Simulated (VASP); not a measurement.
A run of VASP 6.6.1 is set up as follows.

INCAR

```
ALGO     = Normal         # electronic algorithm
EDIFF    = 1E-6           # SCF threshold, eV
ENCUT    = 500            # plane-wave cutoff, eV
GGA      = PE             # functional
GGA_COMPAT= False        
ISIF     = 2              # what is computed and relaxed
ISMEAR   = 0              # smearing method
LASPH    = True           # aspherical terms in the spheres
LCHARG   = True           # write CHGCAR
LELF     = True           # ELF
LREAL    = False          # projectors in reciprocal space
LVHAR    = True         
LWAVE    = False          # write WAVECAR
NBANDS   = 29             # bands
NELM     = 120            # most SCF steps
PREC     = Accurate       # precision mode
SIGMA    = 0.1            # smearing width, eV
```

File KPOINTS:

```
k-points
0
Gamma
  12 12 12
```

Contents of POSCAR:

```
Sc3Ir
1.0
    0.0000000000      3.3785189597      3.3785189597
    3.3785189597      0.0000000000      3.3785189597
    3.3785189597      3.3785189597      0.0000000000
Sc Ir
3 1
Direct
    0.5000000000      0.5000000000      0.5000000000
    0.2500000000      0.2500000000      0.2500000000
    0.7500000000      0.7500000000      0.7500000000
    0.0000000000      0.0000000000      0.0000000000
```

Potentials or basis: VASP PAW PBE potentials, release 64 (Sc_sv, Ir).

The run is started by

```console
$ cat potpaw_PBE.64/Sc_sv/POTCAR potpaw_PBE.64/Ir/POTCAR > POTCAR
$ mpirun -np 1 vasp_std > vasp.out
```

(1) Predict the band gap on the k mesh.

(2) What does it give for the pressure?

Answers

(1) zero (bands 21 and 22 overlap by 0.67 eV).

(2) 0.1 GPa.

Caveat: spin-orbit coupling is left out, which moves the levels of the heavy elements.

Cost: the PBE single point behind this (4 atoms in its input) needed 3.2 min on one MPI rank of Intel Xeon Platinum 8259CL (Skylake/Cascade Lake). The host was shared with other jobs.
